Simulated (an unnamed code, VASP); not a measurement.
Two plane-wave programs on GeSb3O2

The input INCAR:

```
SYSTEM = GeSb3O2
PREC = Accurate
ENCUT = 600
EDIFF = 1E-7
ISMEAR = 0
SIGMA = 0.1
LREAL = .FALSE.
LASPH = .TRUE.
NELM = 100
ALGO = Normal
ISIF = 3
LWAVE = .FALSE.
LCHARG = .FALSE.
GGA = PE
IBRION = 2
NSW = 90
EDIFFG = -0.04
```

Contents of KPOINTS:

```
regular mesh
0
G
  6 6 2
  0 0 0
```

The input POSCAR:

```
GeSb3O2
1.0
    3.5371531900      0.0000000000      0.0000000000
    0.0000000000      3.5371531900      0.0000000000
    0.0000000000      0.0000000000     12.3477353100
Ge Sb O
1 3 2
Direct
    0.5000000000      0.5000000000      0.1515834800
    0.0000000000      0.0000000000      0.6514509300
    0.0000000000      0.0000000000      0.3293667700
    0.5000000000      0.5000000000      0.8522117700
    0.0000000000      0.0000000000      0.0241090300
    0.5000000000      0.5000000000      0.4912769800
```

Input for the unnamed code:

```yaml
crystal:
  lattice:
    - [3.53715319, 0.0, 0.0]
    - [0.0, 3.53715319, 0.0]
    - [0.0, 0.0, 12.34773531]
  atoms:
    - { symbol: Ge, position: [0.5, 0.5, 0.15158348] }
    - { symbol: Sb, position: [0.0, 0.0, 0.65145093] }
    - { symbol: Sb, position: [0.0, 0.0, 0.32936677] }
    - { symbol: Sb, position: [0.5, 0.5, 0.85221177] }
    - { symbol: O, position: [0.0, 0.0, 0.02410903] }
    - { symbol: O, position: [0.5, 0.5, 0.49127698] }
basis:
  ecutwfc: 420
kpoints:
  mp_grid: { grid: [6, 6, 2] }
hamiltonian:
  xc: pbe
scf:
  occupations: { method: gaussian, width: 0.1 }
  lower_state_search: "off"
output:
  forces: true
  stress: true
  eigenvalues: true
relax:
  adjacent_minimum: "off"
  f_tol: 0.04
  max_steps: 70
  cell: { stress_tol: 0.4 }
```

Change from the starting cell: species swapped into the Zr3TiCu2 type (P4mm, No. 99).

Alike in both runs: task relaxation of cell and atoms; functional PBE; k mesh 6 × 6 × 2; occupations gaussian, width 0.1 eV; no spin polarisation.

|  | VASP | unnamed code |
| --- | --- | --- |
| version | VASP 6.6.1 | unnamed code |
| potentials or method | VASP PAW PBE potentials, release 64 (Ge_d, Sb, O) | scalar-relativistic, plane waves, PAW |
| plane-wave cutoff (eV) | 600 | 420 |
| valence electrons in the cell | 41 | 71 |

VASP gave:

| Item | Value |
| --- | --- |
| gap on the k mesh at the Fermi level, each at its own relaxed structure (eV) | none |
| relaxed volume (Å³/atom) | 20.62 |
| relaxed length of the cell vector where the two differ most in proportion (Å) | 3.238 |

**Question.** What did the unnamed code give for the same quantities?

**Answer.** gap on the k mesh at the Fermi level, each at its own relaxed structure (eV): none; relaxed volume (Å³/atom): 20.75; relaxed length of the cell vector where the two differ most in proportion (Å): 3.249.

A gap of «none» marks a metal or a gap that the smearing closes. VASP's potentials hold 41 valence electrons a cell and the unnamed code's 71, so a difference there can come from the potentials and not from the codes.

Neither program's run includes spin-orbit coupling. Noted on VASP's run: the volume moved by over 15 %.

Run times:

|  | unnamed code | VASP |
| --- | --- | --- |
| wall time | 5.3 min | not given |
| run on | 1 thread | 1 core |
| processor | Intel Xeon at 2.7 GHz | Intel Xeon Platinum 8488C (Sapphire Rapids) |
| launch command | `dft run input.yaml --threads 1 --pin off --max-ram 2560MiB --backend cpu --events-out ev --progress --plain --runs-dir out` | `mpirun -np 1 vasp_std > vasp.out` |

Each run was timed once on a shared host, so it is rough. The unnamed code's time covers its whole relaxation, of 18 steps. The unnamed code was a development build.
